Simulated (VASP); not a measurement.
# MoSeS in VASP: single point with PBEsol+D4

Aim: the single point of MoSeS with PBEsol+D4.

All numbers are computed with VASP 6.6.1; they aren't measurements. Logs are shortened: lines on timing, memory, paths and dates and some standing lists are left out, and cuts for length are marked.

### 1 The cell of the first run

The cell holds a slab with vacuum, 3 atoms: a = 3.158 Å, b = 3.158 Å, c = 24.540 Å, α = 90.00°, β = 90.00°, γ = 120.00°.

### 2 Single point, PBEsol+D4

INCAR reads:

```
ALGO = Normal ; DIPOL = 0.5 0.5 0.621
EDIFF = 1E-6 ; ENCUT = 400
GGA = PS ; GGA_COMPAT = False
IDIPOL = 3 ; ISIF = 2
ISMEAR = 0 ; IVDW = 13
LASPH = True ; LCHARG = True
LDIPOL = True ; LELF = True
LREAL = False ; LVACPOTAV = True
LVHAR = True ; LWAVE = False
NBANDS = 20 ; NELM = 120
NELMDL = -8 ; PREC = Accurate
SIGMA = 0.04
```

KPOINTS reads:

```
k-points
0
Gamma
  12 12 1
```

POSCAR reads:

```
MoSeS
1.0
    3.1580831218      0.0000000000      0.0000000000
   -1.5790415609      2.7349802107      0.0000000000
    0.0000000000      0.0000000000     24.5400000000
S Mo Se
1 1 1
Direct
    0.0000000000      0.0000000000      0.5565180696
    0.3333333333      0.6666666667      0.6190357266
    0.0000000000      0.0000000000      0.6888116530
```

Potentials or basis: VASP PAW PBE potentials, release 64 (S, Mo_sv, Se).

Run with:

```sh
$ cat potpaw_PBE.64/S/POTCAR potpaw_PBE.64/Mo_sv/POTCAR potpaw_PBE.64/Se/POTCAR > POTCAR
$ mpirun -np 1 vasp_std > vasp.out
```

OUTCAR:

```text
EDIFF = 1E-6
   ENCUT = 400
   GGA = PS
   ISIF = 2
   ISMEAR = 0
   IVDW = 13
   LASPH = True
   LREAL = False
   NELM = 120
   NELMDL = -8
   PREC = Accurate

 ion  position               nearest neighbor table
   1  0.000  0.000  0.557-   2 2.38   2 2.38   2 2.38
   2  0.333  0.667  0.619-   1 2.38   1 2.38   1 2.38   3 2.50   3 2.50   3 2.50
   3  0.000  0.000  0.689-   2 2.50   2 2.50   2 2.50

  LATTYP: Found a hexagonal cell.
 ALAT       =     3.1580831218
 C/A-ratio  =     7.7705364468

  Lattice vectors:

 A1 = (   3.1580831218,   0.0000000000,   0.0000000000)
 A2 = (  -1.5790415609,   2.7349802107,   0.0000000000)
 A3 = (   0.0000000000,   0.0000000000,  24.5400000000)

Analysis of symmetry for initial positions (statically):
=====================================================================
 Subroutine PRICEL returns:
 Original cell was already a primitive cell.

 Routine SETGRP: Setting up the symmetry group for a
 hexagonal supercell.

 Subroutine GETGRP returns: Found  6 space group operations
 (whereof  6 operations were pure point group operations)
 out of a pool of 24 trial point group operations.

The static configuration has the point symmetry C_3v.

Analysis of symmetry for dynamics (positions and initial velocities):
=====================================================================
 Subroutine PRICEL returns:
 Original cell was already a primitive cell.

 Routine SETGRP: Setting up the symmetry group for a
 hexagonal supercell.

 Subroutine GETGRP returns: Found  6 space group operations
 (whereof  6 operations were pure point group operations)
 out of a pool of 24 trial point group operations.

The dynamic configuration has the point symmetry C_3v.

 Subroutine INISYM returns: Found  6 space group operations
 (whereof  6 operations are pure point group operations),
 and found     1 'primitive' translations

----------------------------------------------------------------------------------------

                                     Primitive cell

  volume of cell :     211.9592

  direct lattice vectors                    reciprocal lattice vectors
     3.158083122  0.000000000  0.000000000     0.316647777  0.182816679  0.000000000
    -1.579041561  2.734980211  0.000000000     0.000000000  0.365633359  0.000000000
     0.000000000  0.000000000 24.540000000     0.000000000  0.000000000  0.040749796

  length of vectors
     3.158083122  3.158083122 24.540000000     0.365633359  0.365633359  0.040749796

  position of ions in fractional coordinates (direct lattice)
     0.000000000  0.000000000  0.556518070
     0.333333333  0.666666667  0.619035727
     0.000000000  0.000000000  0.688811653

  ion indices of the primitive-cell ions
   primitive index   ion index
                 1           1
                 2           2
                 3           3

----------------------------------------------------------------------------------------

 KPOINTS: k-points

Automatic generation of k-mesh.
 Grid dimensions read from file:
 generate k-points for:   12   12    1

 Generating k-lattice:

  Cartesian coordinates                     Fractional coordinates (reciprocal lattice)
     0.026387315  0.015234723  0.000000000     0.083333333 -0.000000000  0.000000000
     0.000000000  0.030469447  0.000000000     0.000000000  0.083333333  0.000000000
     0.000000000  0.000000000  0.040749796     0.000000000  0.000000000  1.000000000

  Length of vectors
     0.030469447  0.030469447  0.040749796

  Shift w.r.t. Gamma in fractional coordinates (k-lattice)
     0.000000000  0.000000000  0.000000000

 Subroutine IBZKPT returns following result:
 ===========================================

 Found     19 irreducible k-points:

 Following reciprocal coordinates:
            Coordinates               Weight
  0.000000  0.000000  0.000000      1.000000
  0.083333  0.000000  0.000000      6.000000
  0.166667  0.000000  0.000000      6.000000
  0.250000  0.000000  0.000000      6.000000
  0.333333  0.000000  0.000000      6.000000
  0.416667  0.000000  0.000000      6.000000
[... 11 lines left out ...]
  0.333333  0.250000  0.000000     12.000000
  0.333333  0.333333  0.000000      2.000000
   k-points           NKPTS =     19   k-points in BZ     NKDIM =     19   number of bands    NBANDS=     20
   number of dos      NEDOS =    301   number of ions     NIONS =      3
   total plane-waves  NPLWV =  92160
   dimension x,y,z NGX =    24 NGY =   24 NGZ =  160
   dimension x,y,z NGXF=    48 NGYF=   48 NGZF=  320
   ions per type =               1   1   1
   NGX,Y,Z   is equivalent  to a cutoff of  12.63, 12.63, 10.84 a.u.
   NGXF,Y,Z  is equivalent  to a cutoff of  25.27, 25.27, 21.68 a.u.
 SYSTEM =  unknown system
   PREC   = accura    normal or accurate (medium, high low for compatibility)
   ISTART =      0    job   : 0-new  1-cont  2-samecut
   ICHARG =      2    charge: 1-file 2-atom 10-const
   ISPIN  =      1    spin polarized calculation?
   LNONCOLLINEAR =      F non collinear calculations
   LSORBIT =      F    spin-orbit coupling
   LASPH  =      T    aspherical Exc in radial PAW
   ENCUT  =  400.0 eV  29.40 Ry    5.42 a.u.   5.15  5.15 40.02*2*pi/ulx,y,z
   NELM   =    120;   NELMIN=  2; NELMDL= -8     # of ELM steps
   EDIFF  = 0.1E-05   stopping-criterion for ELM
   LREAL  =      F    real-space projection
   EDIFFG = 0.1E-04   stopping-criterion for IOM
   NSW    =      0    number of steps for IOM
   IBRION =     -1    ionic relax: 0-MD 1-quasi-New 2-CG
   NFREE  =      0    steps in history (QN), initial steepest desc. (CG)
   ISIF   =      2    stress and relaxation
   ISYM   =      2    0-nonsym 1-usesym 2-fastsym
   POTIM  = 0.5000    time-step for ionic-motion
   TEBEG  =    0.0;   TEEND  =   0.0 temperature during run
   PSTRESS=    0.0 pullay stress
   NELECT =      26.0000    total number of electrons
   NUPDOWN=      -1.0000    fix difference up-down
   EMIN   =  10.00;   EMAX   =-10.00  energy-range for DOS
   EFERMI =   0.00;   METHOD = LEGACY
   ISMEAR =     0;   SIGMA  =   0.04  broadening in eV -4-tet -1-fermi 0-gaus
   EFERMI_NEDOS =   21; number of points for ismear=-14 and -15
   IALGO  =     38    algorithm
   IMIX   =      4    mixing-type and parameters
     AMIX     =   0.40;   BMIX     =  1.00
     AMIX_MAG =   1.60;   BMIX_MAG =  1.00
  volume/ion in A,a.u.               =      70.65       476.79
  Fermi-wavevector in a.u.,A,eV,Ry     =   0.813421  1.537142  9.002337  0.661653
  Thomas-Fermi vector in A             =   1.923143
   LORBIT       =      0    0 simple, 1 ext, 2 COOP (PROOUT), +10 PAW based schemes
   GGA     = PS    functional components
   LHFCALC =     F    Hartree Fock is set to
   AEXX    =    0.0000 exact exchange contribution
   IVDW    =    13    specifies the selected vdW correction
   LEPSILON=     F    determine dielectric tensor
   LRPA    =     F    only Hartree local field effects (RPA)
 non-spin polarized calculation
 Gauss-broadening in eV      SIGMA  =   0.04
  energy-cutoff  :      400.00
  volume of cell :      211.96
 maximum number of plane-waves:      3871
 NGX is ok and might be reduce to    24
   NGX = 11   NGY = 11   NGZ = 81

 dipolmoment           0.000000      0.000000      0.000017 electrons x Angstroem

 number of electron      26.0000001 magnetization

 dipolmoment           0.000000      0.000000     -0.034253 electrons x Angstroem

 Free energy of the ion-electron system (eV)
  ---------------------------------------------------
  ext. energy  EPLUGINS =         0.00000000
  ---------------------------------------------------
  free energy    TOTEN  =       -22.46050917 eV

  energy without entropy =      -22.46050917  energy(sigma->0) =      -22.46050917

 E-fermi :  -2.2269     XC(G=0):  -3.2844

 val. band max:       -2.4149916168   @ k =   0.3333   0.3333   0.0000
 cond. band min:      -0.7222307701   @ k =   0.1667   0.1667   0.0000
 fundamental gap:      1.6927608466
 Fermi energy:        -2.2268909419

 k-point     1 :       0.0000    0.0000    0.0000
  band No.  band energies     occupation
      1     -63.0352      2.00000
      2     -37.2871      2.00000
      3     -36.9886      2.00000
      4     -36.9886      2.00000
      5     -16.9429      2.00000
      6     -15.5657      2.00000
[... 12 lines left out ...]
     19       3.2109      0.00000
     20       3.2222      0.00000

 k-point     2 :       0.0833    0.0000    0.0000
  band No.  band energies     occupation
      1     -63.0324      2.00000
      2     -37.2814      2.00000
      3     -37.0167      2.00000
      4     -36.9950      2.00000
      5     -16.8324      2.00000
      6     -15.5097      2.00000
[... 12 lines left out ...]
     19       3.3518      0.00000
     20       3.3962      0.00000

 k-point     3 :       0.1667    0.0000    0.0000
  band No.  band energies     occupation
      1     -63.0247      2.00000
      2     -37.2658      2.00000
      3     -37.0931      2.00000
      4     -37.0123      2.00000
      5     -16.5155      2.00000
      6     -15.3497      2.00000
[... 12 lines left out ...]
     19       3.7650      0.00000
     20       3.8145      0.00000

 k-point     4 :       0.2500    0.0000    0.0000
  band No.  band energies     occupation
      1     -63.0141      2.00000
      2     -37.2443      2.00000
      3     -37.1962      2.00000
      4     -37.0360      2.00000
      5     -16.0380      2.00000
      6     -15.1124      2.00000
[... 314 lines left out ...]
 k-point    18 :       0.3333    0.2500    0.0000
  band No.  band energies     occupation
      1     -62.9889      2.00000
      2     -37.3269      2.00000
      3     -37.2019      2.00000
      4     -37.1933      2.00000
      5     -14.6166      2.00000
      6     -14.3651      2.00000
[... 12 lines left out ...]
     19       5.6051      0.00000
     20       6.6818      0.00000

 k-point    19 :       0.3333    0.3333    0.0000
  band No.  band energies     occupation
      1     -62.9875      2.00000
      2     -37.2958      2.00000
      3     -37.2500      2.00000
      4     -37.1904      2.00000
      5     -14.5295      2.00000
      6     -14.3020      2.00000
[... 12 lines left out ...]
     19       4.7559      0.00000
     20       7.0541      0.00000

------------------------ aborting loop because EDIFF is reached ----------------------------------------

  DFT-D4 for vdW energy calculation

  Edisp (eV):   -0.55022

  FORCE on cell =-STRESS in cart. coord.  units (eV):
  Direction    XX          YY          ZZ          XY          YZ          ZX
  --------------------------------------------------------------------------------------
  -------------------------------------------------------------------------------------
  Total       0.77050     0.77050     0.06590     0.00000    -0.00000     0.00000
  in kB       5.82412     5.82412     0.49816     0.00000    -0.00000     0.00000
  external pressure =        4.05 kB  Pullay stress =        0.00 kB

 VOLUME and BASIS-vectors are now :
 -----------------------------------------------------------------------------
  energy-cutoff  :      400.00
  volume of cell :      211.96
      direct lattice vectors                 reciprocal lattice vectors
     3.158083122  0.000000000  0.000000000     0.316647777  0.182816679  0.000000000
    -1.579041561  2.734980211  0.000000000     0.000000000  0.365633359  0.000000000
     0.000000000  0.000000000 24.540000000     0.000000000  0.000000000  0.040749796

 POSITION                                       TOTAL-FORCE (eV/Angst)
 -----------------------------------------------------------------------------------
      0.00000      0.00000     13.65695        -0.000000     -0.000000     -0.062670
     -0.00000      1.82332     15.19114         0.000000      0.000000      0.017288
      0.00000      0.00000     16.90344        -0.000000      0.000000      0.045382
 -----------------------------------------------------------------------------------
    total drift:                                0.000000     -0.000000     -0.000138

  FREE ENERGIE OF THE ION-ELECTRON SYSTEM (eV)
  ---------------------------------------------------
  free  energy   TOTEN  =       -23.0107323628 eV

  energy  without entropy=      -23.0107323628  energy(sigma->0) =      -23.01073236

 vacuum level on the upper side and lower side of the slab         2.843         3.561
```

Wall time 2.2 min (1 thread of Intel Xeon 8259CL, shared host); peak memory 0.3 GiB.

What came out:

```yaml
Free_energy: -23.0107 eV
Largest_force: 0.063 eV/Å
Band_gap_on_the_k_mesh: 1.69 eV (least direct gap 1.87 eV)
Dispersion_energy_per_atom: -0.183 eV
```

Forces in eV/Å, atoms in the order of the input:
```
S    0.000  0.000 -0.063
Mo   0.000  0.000  0.017
Se   0.000  0.000  0.045
```

Caveat: the PAW data sets were made with another functional, which shifts forces and pressure a little.
